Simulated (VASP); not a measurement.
Write the native input for VASP 6.6.1 that does the following.

- Task: single point
- Functional: LDA
- Potentials or basis: VASP PAW LDA potentials, release 64 (In_d, As)
- Cutoff: 400 eV
- k mesh: 12 × 12 × 12
- Occupations: gaussian, width 0.1 eV
- Spin: no spin polarisation
- Dipole correction: no
- k mesh for the DOS: 18 × 18 × 18
- Occupations for the DOS: tetrahedron
- Further INCAR settings: ALGO = Normal; EDIFF = 1e-06

InAs:

```
In As
1.0
     0.00000    3.01295    3.01295
     3.01295    0.00000    3.01295
     3.01295    3.01295    0.00000
In As
1 1
Cartesian
  0.0000 0.0000 0.0000
  1.5065 1.5065 1.5065
```

The input as run:

POSCAR

```
InAs
1.0
    0.0000000000      3.0129536351      3.0129536351
    3.0129536351      0.0000000000      3.0129536351
    3.0129536351      3.0129536351      0.0000000000
In As
1 1
Direct
    0.0000000000      0.0000000000      0.0000000000
    0.2500000000      0.2500000000      0.2500000000
```

INCAR.step1

```
SYSTEM = InAs
ALGO = Normal
EDIFF = 1E-6
ENCUT = 400
GGA = CA
GGA_COMPAT = .False.
ISIF = 2
ISMEAR = 0
LASPH = .True.
LCHARG = .True.
LORBIT = 11
LREAL = .False.
LWAVE = .False.
NBANDS = 16
NEDOS = 2001
NELM = 120
PREC = Accurate
SIGMA = 0.1
```

KPOINTS.step1

```
k-points
0
Gamma
  12 12 12
  0 0 0
```

INCAR.step2

```
SYSTEM = InAs
ALGO = Normal
EDIFF = 1E-6
ENCUT = 400
GGA = CA
GGA_COMPAT = .False.
ICHARG = 11
ISIF = 2
ISMEAR = -5
LASPH = .True.
LCHARG = .False.
LORBIT = 11
LREAL = .False.
LWAVE = .False.
NEDOS = 2001
NELM = 120
PREC = Accurate
SIGMA = 0.1
```

KPOINTS.step2

```
k-points
0
Gamma
  18 18 18
  0 0 0
```

Potentials or basis: VASP PAW LDA potentials, release 64 (In_d, As).

Launch:

```sh
$ cat potpaw_LDA.64/In_d/POTCAR potpaw_LDA.64/As/POTCAR > POTCAR
$ cp INCAR.step1 INCAR
$ cp KPOINTS.step1 KPOINTS
$ mpirun -np 1 vasp_std > vasp.out
$ cp INCAR.step2 INCAR
$ cp KPOINTS.step2 KPOINTS
$ mpirun -np 1 vasp_std > vasp.out
```

It gave:

- Valence electrons inside the program's atomic spheres: In 11.51; As 2.82

Wall time 72 s on 1 thread of Intel Xeon 8481C, with other jobs on the host, peak memory 0.22 GiB.
